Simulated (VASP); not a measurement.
# Li3Sc (P4/mmm) in VASP: notebook

Runs on Li3Sc. Level: PBE. Tasks: single point.

All numbers are computed with VASP 6.6.1; they aren't measurements. Logs are shortened: lines on timing, memory, paths and dates and some standing lists are left out, and cuts for length are marked.

**1. The cell of the first run**

Symmetry: P4/mmm, No. 123, tetragonal system. Conventional cell: a = 5.400 Å, b = 5.400 Å, c = 2.951 Å, α = 90.00°, β = 90.00°, γ = 90.00°. Within 3.6 Å of Li (site symmetry mmm) lie 4 Li at 2.70 to 2.95 Å and 4 Sc at 3.08 Å. Within 3.6 Å of Li (site symmetry 4/mmm) lie 6 Li at 2.70 to 2.95 Å. Sc (site symmetry 4/mmm) has 2 Sc at 2.95 Å and 8 Li at 3.08 Å within 3.9 Å.

The cell was generated, and may not be a known phase.

**2. Single point, PBE**

The input, INCAR:

```
  ALGO = Normal
  EDIFF = 1E-7
  ENCUT = 520
  GGA = PE
  ISIF = 2
  ISMEAR = 0
  LASPH = T
  LCHARG = T
  LELF = T
  LREAL = F
  LVHAR = T
  LWAVE = F
  NBANDS = 30
  NELM = 80
  PREC = Accurate
  SIGMA = 0.1
```

The input, KPOINTS:

```
k-points
0
Gamma
  4 4 4
```

The input, POSCAR:

```
Li3Sc
1.0
    5.4004292503      0.0000000000      0.0000000000
    0.0000000000      5.4004292503      0.0000000000
    0.0000000000      0.0000000000      5.9022730764
Li Sc
6 2
Direct
    0.5000000000      0.0000000000      0.7500108240
    0.0000000000      0.5000000000      0.7499891760
    0.0000000000      0.5000000000      0.2500108240
    0.5000000000      0.0000000000      0.2499891760
    0.5000000000      0.5000000000      0.7500000000
    0.5000000000      0.5000000000      0.2500000000
    0.0000000000      0.0000000000      0.0000000000
    0.0000000000      0.0000000000      0.5000000000
```

Potentials or basis: VASP PAW PBE potentials, release 64 (Li_sv, Sc_sv).

Run with:

```
> cat potpaw_PBE.64/Li_sv/POTCAR potpaw_PBE.64/Sc_sv/POTCAR > POTCAR
> mpirun -np 1 vasp_std > vasp.out
```

OUTCAR:

```text
EDIFF = 1E-7
   ENCUT = 520
   GGA = PE
   ISIF = 2
   ISMEAR = 0
   LASPH = T
   LREAL = F
   NELM = 80
   PREC = Accurate

 ion  position               nearest neighbor table
   1  0.500  0.000  0.750-
   2  0.000  0.500  0.750-
   3  0.000  0.500  0.250-
   4  0.500  0.000  0.250-
   5  0.500  0.500  0.750-
   6  0.500  0.500  0.250-
   7  0.000  0.000  0.000-   8 2.95   8 2.95
   8  0.000  0.000  0.500-   7 2.95   7 2.95

  LATTYP: Found a simple tetragonal cell.
 ALAT       =     5.4004292503
 C/A-ratio  =     1.0929266551

  Lattice vectors:

 A1 = (   5.4004292503,   0.0000000000,   0.0000000000)
 A2 = (   0.0000000000,   5.4004292503,   0.0000000000)
 A3 = (   0.0000000000,   0.0000000000,   5.9022730764)

Analysis of symmetry for initial positions (statically):
=====================================================================
 Subroutine PRICEL returns:
 Original cell was already a primitive cell.

 Routine SETGRP: Setting up the symmetry group for a
 simple tetragonal supercell.

 Subroutine GETGRP returns: Found 16 space group operations
 (whereof  8 operations were pure point group operations)
 out of a pool of 16 trial point group operations.

The static configuration has the point symmetry D_2h.
 The point group associated with its full space group is D_4h.

Analysis of symmetry for dynamics (positions and initial velocities):
=====================================================================
 Subroutine PRICEL returns:
 Original cell was already a primitive cell.

 Routine SETGRP: Setting up the symmetry group for a
 simple tetragonal supercell.

 Subroutine GETGRP returns: Found 16 space group operations
 (whereof  8 operations were pure point group operations)
 out of a pool of 16 trial point group operations.

The dynamic configuration has the point symmetry D_2h.
 The point group associated with its full space group is D_4h.

 Subroutine INISYM returns: Found 16 space group operations
 (whereof  8 operations are pure point group operations),
 and found     1 'primitive' translations

----------------------------------------------------------------------------------------

                                     Primitive cell

  volume of cell :     172.1376

  direct lattice vectors                    reciprocal lattice vectors
     5.400429250  0.000000000  0.000000000     0.185170466  0.000000000  0.000000000
     0.000000000  5.400429250  0.000000000     0.000000000  0.185170466  0.000000000
     0.000000000  0.000000000  5.902273076     0.000000000  0.000000000  0.169426251

  length of vectors
     5.400429250  5.400429250  5.902273076     0.185170466  0.185170466  0.169426251

  position of ions in fractional coordinates (direct lattice)
     0.500000000  0.000000000  0.750010824
     0.000000000  0.500000000  0.749989176
     0.000000000  0.500000000  0.250010824
     0.500000000  0.000000000  0.249989176
     0.500000000  0.500000000  0.750000000
     0.500000000  0.500000000  0.250000000
     0.000000000  0.000000000  0.000000000
     0.000000000  0.000000000  0.500000000

  ion indices of the primitive-cell ions
   primitive index   ion index
                 1           1
                 2           2
                 3           3
                 4           4
                 5           5
                 6           6
                 7           7
                 8           8

----------------------------------------------------------------------------------------

 KPOINTS: k-points

Automatic generation of k-mesh.
 Grid dimensions read from file:
 generate k-points for:    4    4    4

 Generating k-lattice:

  Cartesian coordinates                     Fractional coordinates (reciprocal lattice)
     0.046292616  0.000000000  0.000000000     0.250000000  0.000000000  0.000000000
     0.000000000  0.046292616  0.000000000     0.000000000  0.250000000  0.000000000
     0.000000000  0.000000000  0.042356563     0.000000000  0.000000000  0.250000000

  Length of vectors
     0.046292616  0.046292616  0.042356563

  Shift w.r.t. Gamma in fractional coordinates (k-lattice)
     0.000000000  0.000000000  0.000000000

 Subroutine IBZKPT returns following result:
 ===========================================

 Found     18 irreducible k-points:

 Following reciprocal coordinates:
            Coordinates               Weight
  0.000000  0.000000  0.000000      1.000000
  0.250000  0.000000  0.000000      4.000000
  0.500000  0.000000  0.000000      2.000000
  0.250000  0.250000  0.000000      4.000000
  0.500000  0.250000  0.000000      4.000000
  0.500000  0.500000  0.000000      1.000000
[... 10 lines left out ...]
  0.500000  0.250000  0.500000      4.000000
  0.500000  0.500000  0.500000      1.000000
   k-points           NKPTS =     18   k-points in BZ     NKDIM =     18   number of bands    NBANDS=     30
   number of dos      NEDOS =    301   number of ions     NIONS =      8
   total plane-waves  NPLWV =  76800
   dimension x,y,z NGX =    40 NGY =   40 NGZ =   48
   dimension x,y,z NGXF=    80 NGYF=   80 NGZF=   96
   ions per type =               6   2
   NGX,Y,Z   is equivalent  to a cutoff of  12.31, 12.31, 13.52 a.u.
   NGXF,Y,Z  is equivalent  to a cutoff of  24.63, 24.63, 27.04 a.u.
 SYSTEM =  unknown system
   PREC   = accura    normal or accurate (medium, high low for compatibility)
   ISTART =      0    job   : 0-new  1-cont  2-samecut
   ICHARG =      2    charge: 1-file 2-atom 10-const
   ISPIN  =      1    spin polarized calculation?
   LNONCOLLINEAR =      F non collinear calculations
   LSORBIT =      F    spin-orbit coupling
   LASPH  =      T    aspherical Exc in radial PAW
   ENCUT  =  520.0 eV  38.22 Ry    6.18 a.u.  10.04 10.04 10.97*2*pi/ulx,y,z
   NELM   =     80;   NELMIN=  2; NELMDL= -5     # of ELM steps
   EDIFF  = 0.1E-06   stopping-criterion for ELM
   LREAL  =      F    real-space projection
   EDIFFG = 0.1E-05   stopping-criterion for IOM
   NSW    =      0    number of steps for IOM
   IBRION =     -1    ionic relax: 0-MD 1-quasi-New 2-CG
   NFREE  =      0    steps in history (QN), initial steepest desc. (CG)
   ISIF   =      2    stress and relaxation
   ISYM   =      2    0-nonsym 1-usesym 2-fastsym
   POTIM  = 0.5000    time-step for ionic-motion
   TEBEG  =    0.0;   TEEND  =   0.0 temperature during run
   PSTRESS=    0.0 pullay stress
   NELECT =      40.0000    total number of electrons
   NUPDOWN=      -1.0000    fix difference up-down
   EMIN   =  10.00;   EMAX   =-10.00  energy-range for DOS
   EFERMI =   0.00;   METHOD = LEGACY
   ISMEAR =     0;   SIGMA  =   0.10  broadening in eV -4-tet -1-fermi 0-gaus
   EFERMI_NEDOS =   21; number of points for ismear=-14 and -15
   IALGO  =     38    algorithm
   IMIX   =      4    mixing-type and parameters
     AMIX     =   0.40;   BMIX     =  1.00
     AMIX_MAG =   1.60;   BMIX_MAG =  1.00
  volume/ion in A,a.u.               =      21.52       145.21
  Fermi-wavevector in a.u.,A,eV,Ry     =   1.006475  1.901961 13.782584  1.012991
  Thomas-Fermi vector in A             =   2.139219
   LORBIT       =      0    0 simple, 1 ext, 2 COOP (PROOUT), +10 PAW based schemes
   GGA     = PE    functional components
   LHFCALC =     F    Hartree Fock is set to
   AEXX    =    0.0000 exact exchange contribution
   IVDW    =     0    specifies the selected vdW correction
   LEPSILON=     F    determine dielectric tensor
   LRPA    =     F    only Hartree local field effects (RPA)
 non-spin polarized calculation
 Gauss-broadening in eV      SIGMA  =   0.10
  energy-cutoff  :      520.00
  volume of cell :      172.14
 maximum number of plane-waves:      4672
   NGX = 21   NGY = 21   NGZ = 21

 number of electron      39.9999978 magnetization

 Free energy of the ion-electron system (eV)
  ---------------------------------------------------
  ext. energy  EPLUGINS =         0.00000000
  ---------------------------------------------------
  free energy    TOTEN  =       -21.89049100 eV

  energy without entropy =      -21.83946040  energy(sigma->0) =      -21.86497570

 E-fermi :   1.3213     XC(G=0):  -7.8553

 val. band max:        1.3110512852   @ k =   0.5000   0.0000   0.0000
 cond. band min:       1.3328678214   @ k =   0.5000   0.2500   0.5000
 fundamental gap:      0.0218165362
 Fermi energy:         1.3212721421

 k-point     1 :       0.0000    0.0000    0.0000
  band No.  band energies     occupation
      1     -48.4259      2.00000
      2     -48.3627      2.00000
      3     -45.2604      2.00000
      4     -45.2516      2.00000
      5     -44.7237      2.00000
      6     -44.7237      2.00000
[... 22 lines left out ...]
     29       4.3774      0.00000
     30       4.9699      0.00000

 k-point     2 :       0.2500    0.0000    0.0000
  band No.  band energies     occupation
      1     -48.4258      2.00000
      2     -48.3627      2.00000
      3     -45.2602      2.00000
      4     -45.2515      2.00000
      5     -44.7238      2.00000
      6     -44.7237      2.00000
[... 22 lines left out ...]
     29       4.4790      0.00000
     30       4.6443      0.00000

 k-point     3 :       0.5000    0.0000    0.0000
  band No.  band energies     occupation
      1     -48.4258      2.00000
      2     -48.3627      2.00000
      3     -45.2601      2.00000
      4     -45.2515      2.00000
      5     -44.7240      2.00000
      6     -44.7238      2.00000
[... 22 lines left out ...]
     29       4.3411      0.00000
     30       4.4090      0.00000

 k-point     4 :       0.2500    0.2500    0.0000
  band No.  band energies     occupation
      1     -48.4258      2.00000
      2     -48.3627      2.00000
      3     -45.2601      2.00000
      4     -45.2515      2.00000
      5     -44.7239      2.00000
      6     -44.7239      2.00000
[... 418 lines left out ...]
     29       3.7567      0.00000
     30       3.7567      0.00000

 k-point    17 :       0.5000    0.2500    0.5000
  band No.  band energies     occupation
      1     -48.3944      2.00000
      2     -48.3944      2.00000
      3     -45.2557      2.00000
      4     -45.2557      2.00000
      5     -44.7194      2.00000
      6     -44.7194      2.00000
[... 22 lines left out ...]
     29       4.0624      0.00000
     30       4.0633      0.00000

 k-point    18 :       0.5000    0.5000    0.5000
  band No.  band energies     occupation
      1     -48.3944      2.00000
      2     -48.3944      2.00000
      3     -45.2556      2.00000
      4     -45.2556      2.00000
      5     -44.7194      2.00000
      6     -44.7194      2.00000
[... 22 lines left out ...]
     29       3.2878      0.00000
     30       3.2878      0.00000

------------------------ aborting loop because EDIFF is reached ----------------------------------------

  FORCE on cell =-STRESS in cart. coord.  units (eV):
  Direction    XX          YY          ZZ          XY          YZ          ZX
  --------------------------------------------------------------------------------------
  -------------------------------------------------------------------------------------
  Total       -0.0330356     -0.0330356     -0.0286722     -0.0000000      0.0000000      0.0000000
  in kB       -0.3074803     -0.3074803     -0.2668679     -0.0000000      0.0000000      0.0000000
  external PRESSURE =      -0.2939429 kB  Pullay stress =       0.0000000 kB

 VOLUME and BASIS-vectors are now :
 -----------------------------------------------------------------------------
  energy-cutoff  :      520.00
  volume of cell :      172.14
      direct lattice vectors                 reciprocal lattice vectors
     5.400429250  0.000000000  0.000000000     0.185170466  0.000000000  0.000000000
     0.000000000  5.400429250  0.000000000     0.000000000  0.185170466  0.000000000
     0.000000000  0.000000000  5.902273076     0.000000000  0.000000000  0.169426251

 POSITION                                       TOTAL-FORCE (eV/Angst)
 -----------------------------------------------------------------------------------
      2.70021      0.00000      4.42677         0.000000      0.000000     -0.000177
      0.00000      2.70021      4.42664         0.000000      0.000000      0.000177
      0.00000      2.70021      1.47563         0.000000      0.000000     -0.000177
      2.70021      0.00000      1.47550         0.000000      0.000000      0.000177
      2.70021      2.70021      4.42670         0.000000      0.000000     -0.000000
      2.70021      2.70021      1.47557         0.000000      0.000000     -0.000000
      0.00000      0.00000      0.00000         0.000000      0.000000     -0.000000
      0.00000      0.00000      2.95114         0.000000      0.000000     -0.000000
 -----------------------------------------------------------------------------------
    total drift:                                0.000000      0.000000     -0.000000

  FREE ENERGIE OF THE ION-ELECTRON SYSTEM (eV)
  ---------------------------------------------------
  free  energy   TOTEN  =       -21.8904909967 eV

  energy  without entropy=      -21.8394603991  energy(sigma->0) =      -21.86497570
```

It took 49 s on 1 thread of Intel Xeon 6975P-C (Granite Rapids), shared host; peak memory 0.29 GiB.

What came out:

```yaml
Free_energy: -21.8905 eV
Band_gap_on_the_k_mesh: zero (bands 20 and 21 overlap by 1.29 eV)
```

Caveat: the cutoff is under 1.25 times the usual one of these potentials, so pressure, stress and relaxed cells hold a basis-set (Pulay) error.

**3. Single point, PBE, collinear spin**

The input, INCAR:

```
PREC = Accurate
ENCUT = 520
EDIFF = 1E-6
ISMEAR = 0
SIGMA = 0.1
LREAL = F
LASPH = T
NELM = 150
ALGO = Normal
ISIF = 2
LWAVE = F
LCHARG = F
ISPIN = 2
MAGMOM = 0 0 0 1
LORBIT = 11
LMAXMIX = 4
GGA = PE
NBANDS = 22
```

The input, KPOINTS:

```
regular mesh
0
Gamma
  4 4 6
```

The input, POSCAR:

```
Li3Sc
1.0
    5.4004292503      0.0000000000      0.0000000000
    0.0000000000      5.4004292503      0.0000000000
    0.0000000000      0.0000000000      2.9511365382
Li Sc
3 1
Direct
    0.5000000000      0.0000000000      0.5000000000
    0.0000000000      0.5000000000      0.5000000000
    0.5000000000      0.5000000000      0.5000000000
    0.0000000000      0.0000000000      0.0000000000
```

Potentials or basis: VASP PAW PBE potentials, release 64 (Li_sv, Sc_sv).

Run with:

```
> cat potpaw_PBE.64/Li_sv/POTCAR potpaw_PBE.64/Sc_sv/POTCAR > POTCAR
> mpirun -np 1 vasp_std > vasp.out
```

It took 51 s on 1 thread of Intel Xeon 6975P-C (Granite Rapids), shared host; peak memory 0.25 GiB.

It converged, with:

| Quantity | Value |
| --- | --- |
| Free energy | -10.9577 eV |
| Band gap on the k mesh | zero (filled and empty bands overlap) |
| Net moment | 0.00 μB per cell |
| Valence electrons inside the program's atomic spheres | Li 2.09, 2.07 (each value once); Sc 9.35 |

Levels at points of the mesh, in eV from the Fermi level:
Spin up:
```csv
k point,band 7,band 8,band 9,band 10,band 11,band 12,band 13,band 14
"(0.00, 0.00, 0.00)",-27.97,-3.90,-0.31,-0.30,-0.30,-0.01,1.09,3.05
"(0.50, 0.00, 0.00)",-27.97,-3.20,-2.33,-0.18,-0.16,0.80,1.07,3.00
"(0.50, 0.50, 0.00)",-27.97,-2.55,-1.73,-1.35,-1.35,0.61,0.92,2.49
"(0.00, 0.00, 0.50)",-28.38,-1.10,-0.24,-0.24,0.64,0.80,1.99,3.66
"(0.50, 0.00, 0.50)",-28.38,-0.33,-0.11,0.00,0.27,0.95,1.83,1.90
"(0.50, 0.50, 0.50)",-28.38,-0.20,-0.20,0.92,1.31,1.32,1.32,1.88
```
Spin down:
```tsv
k point	band 6	band 7	band 8	band 9	band 10	band 11	band 12	band 13	band 14	band 15
(0.00, 0.00, 0.00)	-28.44	-27.97	-3.90	-0.31	-0.30	-0.30	-0.01	1.09	3.05	3.07
(0.50, 0.00, 0.00)	-28.44	-27.97	-3.20	-2.33	-0.18	-0.16	0.80	1.07	3.00	3.02
(0.50, 0.50, 0.00)	-28.44	-27.97	-2.56	-1.73	-1.35	-1.35	0.61	0.92	2.49	3.03
(0.00, 0.00, 0.50)	-28.38	-28.38	-1.10	-0.24	-0.24	0.64	0.80	1.99	3.66	4.47
(0.50, 0.00, 0.50)	-28.38	-28.38	-0.33	-0.11	0.00	0.27	0.95	1.83	1.90	3.78
(0.50, 0.50, 0.50)	-28.38	-28.38	-0.20	-0.20	0.92	1.31	1.32	1.32	1.88	1.93
```

Caveat: the cutoff is under 1.25 times the usual one of these potentials, so pressure, stress and relaxed cells hold a basis-set (Pulay) error.

**4. Single point, PBE**

The input, INCAR:

```
  ALGO = Fast
  EDIFF = 1E-6
  ENCUT = 520
  GGA = PE
  ISIF = 2
  ISMEAR = 0
  LASPH = T
  LCHARG = T
  LELF = T
  LREAL = F
  LVHAR = T
  LWAVE = F
  NBANDS = 18
  NELM = 60
  PREC = Accurate
  SIGMA = 0.1
```

The input, KPOINTS:

```
k-points
0
Gamma
  10 10 16
```

The input, POSCAR:

```
Li3Sc
1.0
    5.3951841699      0.0000000000      0.0000000000
    0.0000000000      5.3951841699      0.0000000000
    0.0000000000      0.0000000000      2.9626502842
Li Sc
3 1
Direct
    0.5000000000      0.0000000000      0.5000000000
    0.0000000000      0.5000000000      0.5000000000
    0.5000000000      0.5000000000      0.5000000000
    0.0000000000      0.0000000000      0.0000000000
```

Run with:

```
> cat potpaw_PBE.64/Li_sv/POTCAR potpaw_PBE.64/Sc_sv/POTCAR > POTCAR
> mpirun -np 1 vasp_std > vasp.out
```

It took 4.8 min on 1 thread of Intel Xeon 6975P-C (Granite Rapids), shared host; peak memory 0.39 GiB.

The run converged. Its results:

```
Free energy            : -10.9649 eV
Band gap on the k mesh : zero (bands 10 and 11 overlap by 2.25 eV)
```

Levels at points of the mesh, in eV from the Fermi level:
```tsv
k point	band 8	band 9	band 10	band 11	band 12	band 13
(0.00, 0.00, 0.00)	-3.89	-0.30	-0.28	-0.28	0.01	1.10
(0.50, 0.00, 0.00)	-3.19	-2.32	-0.16	-0.15	0.81	1.09
(0.50, 0.50, 0.00)	-2.55	-1.72	-1.34	-1.34	0.62	0.93
(0.00, 0.00, 0.50)	-1.11	-0.24	-0.24	0.61	0.80	1.98
(0.50, 0.00, 0.50)	-0.33	-0.11	-0.01	0.27	0.92	1.82
(0.50, 0.50, 0.50)	-0.20	-0.20	0.91	1.28	1.33	1.33
```

Caveat: the cutoff is under 1.25 times the usual one of these potentials, so pressure, stress and relaxed cells hold a basis-set (Pulay) error.

**5. Overview**

| spin | cell | k mesh | gap on the mesh (eV) |
| --- | --- | --- | --- |
| off | a = 5.400, b = 5.400, c = 5.902 Å, 8 atoms, atomic positions A | 4 × 4 × 4 | none |
| collinear | a = 5.400, b = 5.400, c = 2.951 Å, 4 atoms, atomic positions B | 4 × 4 × 6 | none |
| off | a = 5.395, b = 5.395, c = 2.963 Å, 4 atoms, atomic positions B | 10 × 10 × 16 | none |

Alike in all rows: task single point; level PBE; potentials or basis VASP PAW PBE potentials, release 64 (Li_sv, Sc_sv); cutoff (eV) 520; smearing gaussian 0.1 eV.

Caveats: the cutoff is under 1.25 times the usual one of these potentials, so pressure, stress and relaxed cells hold a basis-set (Pulay) error.

Total energies depend on the potentials used, so only differences within one code and one set of settings carry meaning.

The gap in the log of VASP goes by the Fermi energy; the results here count the filled bands.